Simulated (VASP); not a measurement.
# CdTe (R3m) in VASP: notebook

Runs on CdTe. Level: PBE. Tasks: single point, relaxation of the atoms.

Program: VASP 6.6.1. These are calculated values, not measurements. Logs are shortened: lines on timing, memory, paths and dates and some standing lists are left out, and cuts for length are marked.

**1. The cell of the first run**

It takes space group R3m (No. 160, trigonal). The conventional cell has a = 4.571 Å, b = 4.571 Å, c = 11.282 Å, α = 90.00°, β = 90.00°, γ = 120.00°. Within 3.7 Å of Cd (site symmetry 3m) lie 4 Te at 2.81 Å. Within 3.7 Å of Te (site symmetry 3m) lie 4 Cd at 2.81 Å.

**2. Single point, PBE**

File INCAR:

```
PREC     = Accurate       # precision mode
ENCUT    = 520            # plane-wave cutoff, eV
EDIFF    = 1E-6           # SCF threshold, eV
ISMEAR   = 0              # smearing method
SIGMA    = 0.01           # smearing width, eV
LREAL    = False          # projectors in reciprocal space
LASPH    = True           # aspherical terms in the spheres
NELM     = 80             # most SCF steps
ALGO     = Normal         # electronic algorithm
ISIF     = 2              # what is computed and relaxed
LWAVE    = False          # write WAVECAR
LCHARG   = True           # write CHGCAR
GGA      = PE             # functional
LELF     = True           # ELF
LVHAR    = True         
NBANDS   = 16             # bands
```

File KPOINTS:

```
Automatic mesh
0
Gamma
  8 8 8
```

File POSCAR:

```
CdTe
1.0
    0.0162025000      3.2486012500      3.2486012500
    3.2486012500      0.0162025000      3.2486012500
    3.2486012500      3.2486012500      0.0162025000
Cd Te
1 1
Direct
    0.0005406080      0.0005406080      0.0005406080
    0.2494593920      0.2494593920      0.2494593920
```

Potentials or basis: VASP PAW PBE potentials, release 64 (Cd, Te).

Started as:

```sh
> cat potpaw_PBE.64/Cd/POTCAR potpaw_PBE.64/Te/POTCAR > POTCAR
> mpirun -np 1 vasp_std > vasp.out
```

OUTCAR:

```text
PREC = Accurate
   ENCUT = 520
   EDIFF = 1E-6
   ISMEAR = 0
   LREAL = False
   LASPH = True
   NELM = 80
   ISIF = 2
   GGA = PE

 ion  position               nearest neighbor table
   1  0.001  0.001  0.001-   2 2.81   2 2.81   2 2.81   2 2.81
   2  0.249  0.249  0.249-   1 2.81   1 2.81   1 2.81   1 2.81

  LATTYP: Found a trigonal (rhomboedric) cell.
 ALAT       =     4.5942445172
 COS(alpha) =     0.5049812503

  Lattice vectors:

 A1 = (   0.0162025000,   3.2486012500,   3.2486012500)
 A2 = (   3.2486012500,   0.0162025000,   3.2486012500)
 A3 = (   3.2486012500,   3.2486012500,   0.0162025000)

Analysis of symmetry for initial positions (statically):
=====================================================================
 Subroutine PRICEL returns:
 Original cell was already a primitive cell.

 Routine SETGRP: Setting up the symmetry group for a
 trigonal (rhombohedral) supercell.

 Subroutine GETGRP returns: Found  6 space group operations
 (whereof  6 operations were pure point group operations)
 out of a pool of 12 trial point group operations.

The static configuration has the point symmetry C_3v.

Analysis of symmetry for dynamics (positions and initial velocities):
=====================================================================
 Subroutine PRICEL returns:
 Original cell was already a primitive cell.

 Routine SETGRP: Setting up the symmetry group for a
 trigonal (rhombohedral) supercell.

 Subroutine GETGRP returns: Found  6 space group operations
 (whereof  6 operations were pure point group operations)
 out of a pool of 12 trial point group operations.

The dynamic configuration has the point symmetry C_3v.

 Subroutine INISYM returns: Found  6 space group operations
 (whereof  6 operations are pure point group operations),
 and found     1 'primitive' translations

----------------------------------------------------------------------------------------

                                     Primitive cell

  volume of cell :      68.0547

  direct lattice vectors                    reciprocal lattice vectors
     0.016202500  3.248601250  3.248601250    -0.155068672  0.154299100  0.154299100
     3.248601250  0.016202500  3.248601250     0.154299100 -0.155068672  0.154299100
     3.248601250  3.248601250  0.016202500     0.154299100  0.154299100 -0.155068672

  length of vectors
     4.594244517  4.594244517  4.594244517     0.267698931  0.267698931  0.267698931

  position of ions in fractional coordinates (direct lattice)
     0.000540608  0.000540608  0.000540608
     0.249459392  0.249459392  0.249459392

  ion indices of the primitive-cell ions
   primitive index   ion index
                 1           1
                 2           2

----------------------------------------------------------------------------------------

 KPOINTS: Automatic mesh

Automatic generation of k-mesh.
 Grid dimensions read from file:
 generate k-points for:    8    8    8

 Generating k-lattice:

  Cartesian coordinates                     Fractional coordinates (reciprocal lattice)
    -0.019383584  0.019287388  0.019287388     0.125000000  0.000000000  0.000000000
     0.019287388 -0.019383584  0.019287388     0.000000000  0.125000000  0.000000000
     0.019287388  0.019287388 -0.019383584     0.000000000  0.000000000  0.125000000

  Length of vectors
     0.033462366  0.033462366  0.033462366

  Shift w.r.t. Gamma in fractional coordinates (k-lattice)
     0.000000000  0.000000000  0.000000000

 Subroutine IBZKPT returns following result:
 ===========================================

 Found     65 irreducible k-points:

 Following reciprocal coordinates:
            Coordinates               Weight
  0.000000  0.000000  0.000000      1.000000
  0.125000  0.000000 -0.000000      6.000000
  0.250000  0.000000 -0.000000      6.000000
  0.375000 -0.000000 -0.000000      6.000000
  0.500000  0.000000 -0.000000      3.000000
  0.125000  0.125000 -0.000000      6.000000
[... 16 lines left out ...]
  0.250000  0.125000  0.125000      6.000000
  0.375000  0.125000  0.125000      6.000000
 [... further k-points ...]
   k-points           NKPTS =     65   k-points in BZ     NKDIM =     65   number of bands    NBANDS=     16
   number of dos      NEDOS =    301   number of ions     NIONS =      2
   total plane-waves  NPLWV =  46656
   dimension x,y,z NGX =    36 NGY =   36 NGZ =   36
   dimension x,y,z NGXF=    72 NGYF=   72 NGZF=   72
   ions per type =               1   1
   NGX,Y,Z   is equivalent  to a cutoff of  13.03, 13.03, 13.03 a.u.
   NGXF,Y,Z  is equivalent  to a cutoff of  26.05, 26.05, 26.05 a.u.
 SYSTEM =  unknown system
   PREC   = accura    normal or accurate (medium, high low for compatibility)
   ISTART =      0    job   : 0-new  1-cont  2-samecut
   ICHARG =      2    charge: 1-file 2-atom 10-const
   ISPIN  =      1    spin polarized calculation?
   LNONCOLLINEAR =      F non collinear calculations
   LSORBIT =      F    spin-orbit coupling
   LASPH  =      T    aspherical Exc in radial PAW
   ENCUT  =  520.0 eV  38.22 Ry    6.18 a.u.   8.54  8.54  8.54*2*pi/ulx,y,z
   NELM   =     80;   NELMIN=  2; NELMDL= -5     # of ELM steps
   EDIFF  = 0.1E-05   stopping-criterion for ELM
   LREAL  =      F    real-space projection
   EDIFFG = 0.1E-04   stopping-criterion for IOM
   NSW    =      0    number of steps for IOM
   IBRION =     -1    ionic relax: 0-MD 1-quasi-New 2-CG
   NFREE  =      0    steps in history (QN), initial steepest desc. (CG)
   ISIF   =      2    stress and relaxation
   ISYM   =      2    0-nonsym 1-usesym 2-fastsym
   POTIM  = 0.5000    time-step for ionic-motion
   TEBEG  =    0.0;   TEEND  =   0.0 temperature during run
   PSTRESS=    0.0 pullay stress
   NELECT =      18.0000    total number of electrons
   NUPDOWN=      -1.0000    fix difference up-down
   EMIN   =  10.00;   EMAX   =-10.00  energy-range for DOS
   EFERMI =   0.00;   METHOD = LEGACY
   ISMEAR =     0;   SIGMA  =   0.01  broadening in eV -4-tet -1-fermi 0-gaus
   EFERMI_NEDOS =   21; number of points for ismear=-14 and -15
   IALGO  =     38    algorithm
   IMIX   =      4    mixing-type and parameters
     AMIX     =   0.40;   BMIX     =  1.00
     AMIX_MAG =   1.60;   BMIX_MAG =  1.00
  volume/ion in A,a.u.               =      34.03       229.63
  Fermi-wavevector in a.u.,A,eV,Ry     =   1.050864  1.985844 15.025108  1.104314
  Thomas-Fermi vector in A             =   2.185884
   LORBIT       =      0    0 simple, 1 ext, 2 COOP (PROOUT), +10 PAW based schemes
   GGA     = PE    functional components
   LHFCALC =     F    Hartree Fock is set to
   AEXX    =    0.0000 exact exchange contribution
   IVDW    =     0    specifies the selected vdW correction
   LEPSILON=     F    determine dielectric tensor
   LRPA    =     F    only Hartree local field effects (RPA)
 non-spin polarized calculation
 Gauss-broadening in eV      SIGMA  =   0.01
  energy-cutoff  :      520.00
  volume of cell :       68.05
 maximum number of plane-waves:      1851
 NGX is ok and might be reduce to    36
   NGX = 17   NGY = 17   NGZ = 17

 number of electron      17.9999997 magnetization

 Free energy of the ion-electron system (eV)
  ---------------------------------------------------
  ext. energy  EPLUGINS =         0.00000000
  ---------------------------------------------------
  free energy    TOTEN  =        -4.77507320 eV

  energy without entropy =       -4.77507320  energy(sigma->0) =       -4.77507320

 E-fermi :   2.4542     XC(G=0):  -8.5850

 val. band max:        2.3599553675   @ k =   0.0000   0.0000   0.0000
 cond. band min:       3.1176501841   @ k =   0.0000   0.0000   0.0000
 fundamental gap:      0.7576948166
 Fermi energy:         2.4541822376

 k-point     1 :       0.0000    0.0000    0.0000
  band No.  band energies     occupation
      1      -8.8268      2.00000
      2      -5.9404      2.00000
      3      -5.9379      2.00000
      4      -5.9379      2.00000
      5      -5.6782      2.00000
      6      -5.6782      2.00000
[... 8 lines left out ...]
     15      11.7045      0.00000
     16      11.7045      0.00000

 k-point     2 :       0.1250    0.0000   -0.0000
  band No.  band energies     occupation
      1      -8.7683      2.00000
      2      -5.9289      2.00000
      3      -5.9269      2.00000
      4      -5.8924      2.00000
      5      -5.6792      2.00000
      6      -5.6790      2.00000
[... 8 lines left out ...]
     15      10.9780      0.00000
     16      11.0065      0.00000

 k-point     3 :       0.2500    0.0000   -0.0000
  band No.  band energies     occupation
      1      -8.6265      2.00000
      2      -5.9038      2.00000
      3      -5.9026      2.00000
      4      -5.7387      2.00000
      5      -5.6790      2.00000
      6      -5.6781      2.00000
[... 8 lines left out ...]
     15      10.7570      0.00000
     16      10.8224      0.00000

 k-point     4 :       0.3750   -0.0000   -0.0000
  band No.  band energies     occupation
      1      -8.4862      2.00000
      2      -5.8829      2.00000
      3      -5.8826      2.00000
      4      -5.6740      2.00000
      5      -5.6722      2.00000
      6      -5.4837      2.00000
[... 8 lines left out ...]
     15      11.5481      0.00000
     16      11.6461      0.00000
[... 324 lines left out ...]
 k-point    22 :       0.1250    0.1250    0.1250
  band No.  band energies     occupation
      1      -8.7692      2.00000
      2      -5.9270      2.00000
      3      -5.9270      2.00000
      4      -5.8950      2.00000
      5      -5.6791      2.00000
      6      -5.6791      2.00000
[... 8 lines left out ...]
     15      11.0128      0.00000
     16      11.0128      0.00000

 k-point    23 :       0.2500    0.1250    0.1250
  band No.  band energies     occupation
      1      -8.6833      2.00000
      2      -5.9147      2.00000
      3      -5.9026      2.00000
      4      -5.8197      2.00000
      5      -5.6851      2.00000
      6      -5.6728      2.00000
[... 8 lines left out ...]
     15      10.8930      0.00000
     16      11.4917      0.00000

 k-point    24 :       0.3750    0.1250    0.1250
  band No.  band energies     occupation
      1      -8.5427      2.00000
      2      -5.8889      2.00000
      3      -5.8787      2.00000
      4      -5.6883      2.00000
      5      -5.6854      2.00000
      6      -5.6072      2.00000
[... 8 lines left out ...]
     15      11.2345      0.00000
     16      12.1575      0.00000

 [... further k-points ...]
[... 5 lines left out ...]
  --------------------------------------------------------------------------------------
  -------------------------------------------------------------------------------------
  Total        1.1502072      1.1502072      1.1502072     -0.0386516     -0.0386516     -0.0386516
  in kB       27.0787574     27.0787574     27.0787574     -0.9099559     -0.9099559     -0.9099559
  external PRESSURE =      27.0787574 kB  Pullay stress =       0.0000000 kB

 VOLUME and BASIS-vectors are now :
 -----------------------------------------------------------------------------
  energy-cutoff  :      520.00
  volume of cell :       68.05
      direct lattice vectors                 reciprocal lattice vectors
     0.016202500  3.248601250  3.248601250    -0.155068672  0.154299100  0.154299100
     3.248601250  0.016202500  3.248601250     0.154299100 -0.155068672  0.154299100
     3.248601250  3.248601250  0.016202500     0.154299100  0.154299100 -0.155068672

 POSITION                                       TOTAL-FORCE (eV/Angst)
 -----------------------------------------------------------------------------------
      0.00352      0.00352      0.00352         0.000180      0.000180      0.000180
      1.62483      1.62483      1.62483        -0.000180     -0.000180     -0.000180
 -----------------------------------------------------------------------------------
    total drift:                                0.000042      0.000042      0.000042

  FREE ENERGIE OF THE ION-ELECTRON SYSTEM (eV)
  ---------------------------------------------------
  free  energy   TOTEN  =        -4.7750732025 eV

  energy  without entropy=       -4.7750732025  energy(sigma->0) =       -4.77507320
```

Wall time 69 s (1 thread of Intel Xeon 8259CL, shared host); peak memory 0.25 GiB.

What came out:

* Free energy: -4.7751 eV
* Pressure: 2.7 GPa
* Band gap on the k mesh: 0.76 eV

Levels at points of the mesh, in eV from the valence-band top:
| k point | band 5 | band 6 | band 7 | band 8 | band 9 | band 10 | band 11 | band 12 | band 13 | band 14 |
| --- | --- | --- | --- | --- | --- | --- | --- | --- | --- | --- |
| (0.00, 0.00, 0.00) | -8.04 | -8.04 | -0.04 | 0.00 | 0.00 | 0.76 | 4.55 | 4.61 | 4.61 | 7.45 |
| (0.50, 0.00, 0.00) | -8.03 | -7.68 | -4.43 | -0.81 | -0.78 | 1.79 | 5.16 | 5.17 | 7.07 | 8.65 |
| (0.50, 0.50, 0.00) | -8.01 | -7.55 | -4.32 | -1.90 | -1.86 | 2.58 | 2.67 | 8.82 | 9.11 | 9.14 |
| (0.50, 0.50, 0.50) | -8.03 | -7.70 | -4.46 | -0.77 | -0.77 | 1.86 | 5.21 | 5.21 | 7.08 | 8.61 |

Caveat: spin-orbit coupling is left out, which moves the levels of the heavy elements.

[end of part 1 of 2]
